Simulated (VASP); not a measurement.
GaAs5:

```
CELL_PARAMETERS angstrom
4.96598 0.00000 0.00000
-2.48299 4.30067 0.00000
0.00000 0.00000 5.88910
ATOMIC_POSITIONS crystal
Ga 0.00000 0.00000 0.00000
As 0.33333 0.66667 0.71004
As 0.33333 0.66667 0.28996
As 0.66667 0.33333 0.28996
As 0.66667 0.33333 0.71004
As 0.00000 0.00000 0.50000
```

The cell was generated, and may not be a known phase.

- Program: VASP 6.6.1
- Task: relaxation of cell and atoms
- Functional: PBE
- Potentials or basis: VASP PAW PBE potentials, release 64 (Ga_d, As)
- Cutoff: 600 eV
- k mesh: 12 × 12 × 6
- Occupations: gaussian, width 0.1 eV
- Spin: no spin polarisation

At the start: pressure 0.2 GPa; volume 20.96 Å³/atom.

Q: Where does the relaxation end?

A: Over 11 steps the energy falls by 3.9 meV/atom and the volume is 20.73 Å³/atom (-1.1 %); space group P6/mmm (No. 191, to 0.1 Å) before and after.

Step by step:
```csv
step,energy change (eV),largest force (eV/Å),pressure (GPa),volume (Å³)
1,0.0000,0.2873,0.19,125.77
2,-0.0193,0.0347,-0.68,126.20
3,-0.0198,0.0081,-0.58,126.14
4,-0.0221,0.0356,0.02,124.85
5,-0.0221,0.0342,-0.01,124.92
6,-0.0225,0.0308,0.00,124.81
7,-0.0231,0.0216,0.03,124.49
8,-0.0226,0.0037,0.10,123.83
9,-0.0232,0.0167,0.05,124.30
10,-0.0232,0.0204,-0.11,124.44
11,-0.0233,0.0015,-0.01,124.35
```

Final structure:
```
Ga As
1.0
     4.92661    0.00000    0.00000
    -2.46331    4.26657    0.00000
     0.00000    0.00000    5.91610
Ga As
1 5
Direct
  0.00000 0.00000 0.00000
  0.33333 0.66667 0.71416
  0.33333 0.66667 0.28584
  0.66667 0.33333 0.28584
  0.66667 0.33333 0.71416
  0.00000 0.00000 0.50000
```

Timing: the PBE cell relaxation behind this (6 atoms in its input) took 35 min of wall time on one MPI rank of Intel Xeon 6975P-C (Granite Rapids). Launch command: `mpirun -np 1 vasp_std > vasp.out`. The host was shared, so the time is rough.
